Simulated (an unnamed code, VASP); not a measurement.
# Two plane-wave programs on ZnO

The input INCAR:

```
SYSTEM = ZnO
PREC = Accurate
ENCUT = 1340
EDIFF = 1E-6
ISMEAR = -1
SIGMA = 0.05
LREAL = .FALSE.
LASPH = .TRUE.
NELM = 120
ALGO = Normal
ISIF = 2
LWAVE = .FALSE.
LCHARG = .TRUE.
GGA = RP
IVDW = 12
LELF = .TRUE.
LVHAR = .TRUE.
NBANDS = 26
GGA_COMPAT = .FALSE.
```

KPOINTS

```
regular mesh
0
G
  9 9 5
  0 0 0
```

POSCAR

```
ZnO
1.0
    3.2493080000      0.0000000000      0.0000000000
   -1.6246540000      2.8139832727      0.0000000000
    0.0000000000      0.0000000000      5.2057090000
Zn O
2 2
Direct
    0.6666666667      0.3333333333      0.0000000000
    0.3333333333      0.6666666667      0.5000000000
    0.3333333333      0.6666666667      0.8790100000
    0.6666666667      0.3333333333      0.3790100000
```

input.yaml

```yaml
crystal:
  lattice:
    - [3.249308, 0.0, 0.0]
    - [-1.624654, 2.8139832727, 0.0]
    - [0.0, 0.0, 5.205709]
  atoms:
    - { symbol: Zn, position: [0.6666666667, 0.3333333333, 0.0] }
    - { symbol: Zn, position: [0.3333333333, 0.6666666667, 0.5] }
    - { symbol: O, position: [0.3333333333, 0.6666666667, 0.87901] }
    - { symbol: O, position: [0.6666666667, 0.3333333333, 0.37901] }
hamiltonian:
  xc: rpbe
  pseudopotentials: { kind: paw }
  dispersion: d3bj
kpoints:
  mp_grid: { grid: [9, 9, 5] }
scf:
  occupations: { method: fermi_dirac, width: 0.05 }
output:
  forces: true
  stress: true
  eigenvalues: true
```

Alike in both runs: task single point; functional RPBE; dispersion D3(BJ); k mesh 9 × 9 × 5; occupations fermi-dirac, width 0.05 eV; no spin polarisation.

|  | VASP | unnamed code |
| --- | --- | --- |
| version | VASP 6.6.1 | unnamed code |
| potentials or method | VASP PAW PBE potentials, release 64 (Zn, O_h) | unnamed-code PAW |
| plane-wave cutoff (eV) | 1340 | 420 |
| valence electrons in the cell | 36 | 36 |

The unnamed code gave:

```
gap on the k mesh at the Fermi level (eV)                     : 0.90
least direct gap on the mesh (eV)                             : 0.90
pressure (GPa)                                                : -5.6
traceless stress, the component that is largest in VASP (GPa) : 0.87
rms of the force components (eV/Å)                            : 0.051
```

**Question.** Which values does VASP return?

**Answer.** gap on the k mesh at the Fermi level (eV): 0.88; least direct gap on the mesh (eV): 0.88; pressure (GPa): -4.6; traceless stress, the component that is largest in VASP (GPa): 0.90; rms of the force components (eV/Å): 0.053.

VASP's potentials were made for PBE, not for RPBE. Atom by atom the forces differ by 0.002 eV/Å (rms over components).

Noted on the unnamed code's run: odd divisions of the mesh miss points on the zone boundary, where band edges often lie, so the gap on the mesh can be too wide.

Run times:

|  | VASP | unnamed code |
| --- | --- | --- |
| wall time | not given | 2.2 s |
| run on | 1 core | 2 threads |
| processor | AMD EPYC 9R45 (Zen 5) | Arm Neoverse V1 |
| launch command | `mpirun -np 1 vasp_std > vasp.out` | `dft run input.yaml --threads 2 --pin off --max-ram 5120MiB --backend cpu --events-out ev --progress --plain --runs-dir out` |

Each run was timed once on a shared host, so it is rough. A time includes anything else that the run computed. The unnamed code was a development build.
